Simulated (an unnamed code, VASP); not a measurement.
One calculation of Si2Cl, two programs

Contents of INCAR:

```
PREC = Accurate ; ENCUT = 500
EDIFF = 1E-7 ; ISMEAR = 0
SIGMA = 0.1 ; LREAL = False
LASPH = True ; NELM = 120
ALGO = Normal ; ISIF = 3
LWAVE = False ; LCHARG = False
GGA = PE ; IBRION = 2
NSW = 90 ; EDIFFG = -0.04
GGA_COMPAT = False ; NELMIN = 4
```

The input KPOINTS:

```
Automatic mesh
0
Gamma
  6 6 4
```

Contents of POSCAR:

```
Si2Cl
1.0
    3.4076797400      0.0000000000      0.0000000000
   -1.7038398700      2.9511372200      0.0000000000
    0.0000000000      0.0000000000      5.5647410100
Si Cl
2 1
Direct
    0.3333333300      0.6666666700      0.0000000000
    0.6666666700      0.3333333300      0.5000000000
    0.3333333300      0.6666666700      0.3750000000
```

Input for the unnamed code:

```yaml
crystal:
  lattice:
    - [3.40767974, 0.0, 0.0]
    - [-1.70383987, 2.95113722, 0.0]
    - [0.0, 0.0, 5.56474101]
  atoms:
    - { symbol: Si, position: [0.33333333, 0.66666667, 0.0] }
    - { symbol: Si, position: [0.66666667, 0.33333333, 0.5] }
    - { symbol: Cl, position: [0.33333333, 0.66666667, 0.375] }
basis:
  ecutwfc: 420
kpoints:
  mp_grid: { grid: [6, 6, 4] }
hamiltonian:
  xc: pbe
scf:
  occupations: { method: gaussian, width: 0.1 }
  lower_state_search: "off"
output:
  forces: true
  stress: true
  eigenvalues: true
relax:
  adjacent_minimum: "off"
  f_tol: 0.04
  max_steps: 70
  cell: { stress_tol: 0.4 }
```

Change from the starting cell: ordered vacancies on the anion sites of wurtzite (P3m1, No. 156).

Alike in both runs: task relaxation of cell and atoms; functional PBE; k mesh 6 × 6 × 4; occupations gaussian, width 0.1 eV; no spin polarisation.

```csv
,VASP,unnamed code
version,VASP 6.6.1,unnamed code
potentials or method,"VASP PAW PBE potentials, release 64 (Si, Cl), cutoff 500 eV","scalar-relativistic, plane waves, PAW"
valence electrons in the cell,15,15
```

```tsv
	VASP	unnamed code	unnamed code less VASP
gap on the k mesh at the Fermi level, each at its own relaxed structure (eV)	none	none	-
relaxed volume (Å³/atom)	29.50	25.59	-3.909
relaxed cell length with the largest relative difference (Å)	3.885	3.474	-0.4110
```

A gap of «none» marks a metal or a gap that the smearing closes. One of these differences is far larger than is usual between the two programs; its cause wasn't traced.

Noted on VASP's run: the volume moved by over 15 %.

How long it took:

|  | unnamed code | VASP |
| --- | --- | --- |
| wall time | 24 s | not given |
| run on | 1 thread | 1 core |
| processor | Intel Xeon 6975P-C (Granite Rapids) | Intel Xeon 6975P-C (Granite Rapids) |
| launch command | `dft run input.yaml --threads 1 --pin off --max-ram 2048MiB --backend cpu --events-out ev --progress --plain --runs-dir out` | `mpirun -np 1 vasp_std > vasp.out` |

Each time is that of a single run on a host shared with other jobs, which can slow it. The unnamed code's time covers its whole relaxation, of 21 steps. The unnamed code was a development build. These times show the scale of the cost.
